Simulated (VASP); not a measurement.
A run of VASP 6.6.1 is set up as follows.

File INCAR:

```
SYSTEM = Ti3Se
ALGO     = Normal         ! electronic algorithm
EDIFF    = 1E-6           ! SCF threshold, eV
ENCUT    = 500            ! plane-wave cutoff, eV
GGA      = PE             ! functional
GGA_COMPAT= .FALSE.      
ISIF     = 2              ! what is computed and relaxed
ISMEAR   = -1             ! smearing method
LASPH    = .TRUE.         ! aspherical terms in the spheres
LCHARG   = .FALSE.        ! write CHGCAR
LREAL    = .FALSE.        ! projectors in reciprocal space
LWAVE    = .FALSE.        ! write WAVECAR
NBANDS   = 29             ! bands
NELM     = 120            ! most SCF steps
PREC     = Accurate       ! precision mode
SIGMA    = 0.05           ! smearing width, eV
```

The input KPOINTS:

```
k-points
0
G
  9 9 4
  0 0 0
```

The input POSCAR:

```
Ti3Se
1.0
    3.1974455988      0.0000000000      0.0000000000
   -1.5987227994      2.7690691158      0.0000000000
    0.0000000000      0.0000000000      7.9427450000
Se Ti
1 3
Direct
    0.0000000000      0.0000000000      0.0000000000
    0.6666666667      0.3333333333      0.4987409894
    0.3333333333      0.6666666667      0.7729020000
    0.3333333333      0.6666666667      0.2270980000
```

Potentials or basis: VASP PAW PBE potentials, release 64 (Se, Ti_sv).

Launch:

```console
$ cat potpaw_PBE.64/Se/POTCAR potpaw_PBE.64/Ti_sv/POTCAR > POTCAR
$ mpirun -np 1 vasp_std > vasp.out
```

(1) Estimate the band gap on the k mesh.

(2) What does it give for the largest force?

(3) What does it give for the pressure?

Answers

(1) zero (bands 21 and 22 overlap by 0.68 eV).

(2) 0.092 eV/Å.

(3) 0.2 GPa.

Run time: the PBE single point behind this (4 atoms in its input) took 1.7 min of wall time on one MPI rank of Intel Xeon 8481C. The host was shared with other jobs.
